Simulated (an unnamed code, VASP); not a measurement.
Two plane-wave programs on FeS2

INCAR

```
SYSTEM = FeS2
ALGO = Normal ; EDIFF = 1E-6
ENCUT = 600 ; GGA = PE
GGA_COMPAT = .FALSE. ; ISIF = 2
ISMEAR = -1 ; LASPH = .TRUE.
LCHARG = .FALSE. ; LREAL = .FALSE.
LWAVE = .FALSE. ; NBANDS = 29
NELM = 120 ; PREC = Accurate
SIGMA = 0.02
```

Contents of KPOINTS:

```
k-points
0
G
  6 6 8
  0 0 0
```

POSCAR

```
FeS2
1.0
    4.6514636751      0.0000000000      0.0000000000
    0.0000000000      5.4005596105      0.0000000000
    0.0000000000      0.0000000000      3.3792368070
Fe S
2 4
Direct
    0.5000000000      0.5000000000      0.5000000000
    0.0000000000      0.0000000000      0.0000000000
    0.2992567073      0.8780687566      0.5000000000
    0.7007432927      0.1219312434      0.5000000000
    0.2007432927      0.3780687566      0.0000000000
    0.7992567073      0.6219312434      0.0000000000
```

Input for the unnamed code:

```yaml
crystal:
  lattice:
    - [4.6514636751, 0.0, 0.0]
    - [0.0, 5.4005596105, 0.0]
    - [0.0, 0.0, 3.379236807]
  atoms:
    - { symbol: Fe, position: [0.5, 0.5, 0.5] }
    - { symbol: Fe, position: [0.0, 0.0, 0.0] }
    - { symbol: S, position: [0.2992567073, 0.8780687566, 0.5] }
    - { symbol: S, position: [0.7007432927, 0.1219312434, 0.5] }
    - { symbol: S, position: [0.2007432927, 0.3780687566, 0.0] }
    - { symbol: S, position: [0.7992567073, 0.6219312434, 0.0] }
kpoints:
  mp_grid: { grid: [6, 6, 8] }
  band_path:
    path:
      - [0.0, 0.0, 0.0]
      - [0.5, 0.0, 0.0]
      - [0.5, 0.5, 0.0]
      - [0.0, 0.5, 0.0]
      - [0.0, 0.0, 0.5]
      - [0.5, 0.0, 0.5]
      - [0.5, 0.5, 0.5]
      - [0.0, 0.5, 0.5]
      - [0.0, 0.5, 0.35]
      - [0.40625, 0.0, 0.0]
    npoints: 1
hamiltonian:
  xc: pbe
scf:
  occupations: { method: fermi_dirac, width: 0.02 }
  n_extra_bands: 5
output:
  forces: true
  stress: true
  eigenvalues: true
```

Change from the starting cell: uniaxial_x strain +5.0%.

Alike in both runs: task single point; functional PBE; k mesh 6 × 6 × 8; occupations fermi-dirac, width 0.02 eV; no spin polarisation.

|  | VASP | unnamed code |
| --- | --- | --- |
| version | VASP 6.6.1 | unnamed code |
| potentials or method | VASP PAW PBE potentials, release 64 (Fe, S) | plane waves, PAW |
| plane-wave cutoff (eV) | 600 | 420 |
| valence electrons in the cell | 40 | 56 |

VASP gave:

```
pressure (GPa)                                                : -5.5
traceless stress, the component that is largest in VASP (GPa) : -6.74
rms of the force components (eV/Å)                            : 0.121
```

Problem. What did the unnamed code give for the same quantities?

Solution. Pressure (GPa): -5.6; traceless stress, the component that is largest in VASP (GPa): -6.63; rms of the force components (eV/Å): 0.153.

Atom by atom the forces differ by 0.032 eV/Å (rms over components). VASP's potentials hold 40 valence electrons a cell and the unnamed code's 56, so a difference there can come from the potentials and not from the codes.

Time and hardware:

|  | unnamed code | VASP |
| --- | --- | --- |
| wall time | 4 s | not given |
| run on | 4 threads | 1 core |
| processor | Intel Xeon Platinum 8488C (Sapphire Rapids) | Intel Xeon 6975P-C (Granite Rapids) |
| launch command | `dft run input.yaml --threads 4 --pin off --max-ram 4608MiB --backend cpu --events-out ev --progress --plain --runs-dir out` | `mpirun -np 1 vasp_std > vasp.out` |

Each time is that of a single run on a host shared with other jobs, which can slow it. A run may also have computed things that aren't shown. The unnamed code was a development build.
